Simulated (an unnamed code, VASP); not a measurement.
# One calculation of Ti3Al, two programs

The input POSCAR:

```
Ti3Al
1.0
    2.9028044911      0.0000000000      0.0000000000
   -1.4514022455      2.5139024315      0.0000000000
    0.0000000000      0.0000000000      8.3180266611
Ti Al
3 1
Direct
    0.6666666700      0.3333333300      0.0000000000
    0.3333333300      0.6666666700      0.7597907792
    0.3333333300      0.6666666700      0.2402092208
    0.6666666700      0.3333333300      0.5000000000
```

Contents of INCAR.step1:

```
SYSTEM = Ti3Al
PREC = Accurate
ENCUT = 520
ISMEAR = 0
SIGMA = 0.1
LREAL = .False.
LASPH = .True.
NELM = 60
NBANDS = 28
GGA = PE
ALGO = Normal
EDIFF = 1E-4
LWAVE = .True.
LCHARG = .False.
```

File INCAR.step2:

```
SYSTEM = Ti3Al
PREC = Accurate
ENCUT = 520
EDIFF = 1E-6
ISMEAR = 0
SIGMA = 0.1
LREAL = .False.
LASPH = .True.
NELM = 60
ALGO = Normal
ISIF = 2
LWAVE = .False.
LCHARG = .False.
METAGGA = R2SCAN
LMIXTAU = .True.
NBANDS = 28
ISTART = 1
```

Contents of KPOINTS:

```
Automatic mesh
0
Gamma
  18 18 6
  0 0 0
```

Input for the unnamed code:

```yaml
crystal:
  lattice:
    - [2.9028044911, 0.0, 0.0]
    - [-1.4514022455, 2.5139024315, 0.0]
    - [0.0, 0.0, 8.3180266611]
  atoms:
    - { symbol: Ti, position: [0.66666667, 0.33333333, 0.0] }
    - { symbol: Ti, position: [0.33333333, 0.66666667, 0.7597907792] }
    - { symbol: Ti, position: [0.33333333, 0.66666667, 0.2402092208] }
    - { symbol: Al, position: [0.66666667, 0.33333333, 0.5] }
basis:
  ecutwfc: 500
kpoints:
  mp_grid: { grid: [18, 18, 6] }
hamiltonian:
  xc: r2scan
scf:
  occupations: { method: gaussian, width: 0.1 }
output:
  forces: true
  stress: true
  eigenvalues: true
```

Alike in both runs: task single point; functional r2SCAN; k mesh 18 × 18 × 6; occupations gaussian, width 0.1 eV; no spin polarisation.

|  | VASP | unnamed code |
| --- | --- | --- |
| version | VASP 6.6.1 | unnamed code |
| potentials or method | VASP PAW PBE potentials, release 64 (Ti_sv, Al) | scalar-relativistic, plane waves, PAW |
| plane-wave cutoff (eV) | 520 | 500 |
| valence electrons in the cell | 39 | 39 |

```tsv
	VASP	unnamed code	unnamed code less VASP
gap on the k mesh at the Fermi level (eV)	none	none	-
pressure (GPa)	18.1	17.7	-0.37
traceless stress, the component that is largest in VASP (GPa)	13.42	13.34	-0.074
rms of the force components (eV/Å)	0.416	0.400	-0.0160
```

VASP's potentials were made for PBE, not for r2SCAN. Atom by atom the forces differ by 0.016 eV/Å (rms over components). A gap of «none» marks a metal or a gap that the smearing closes.
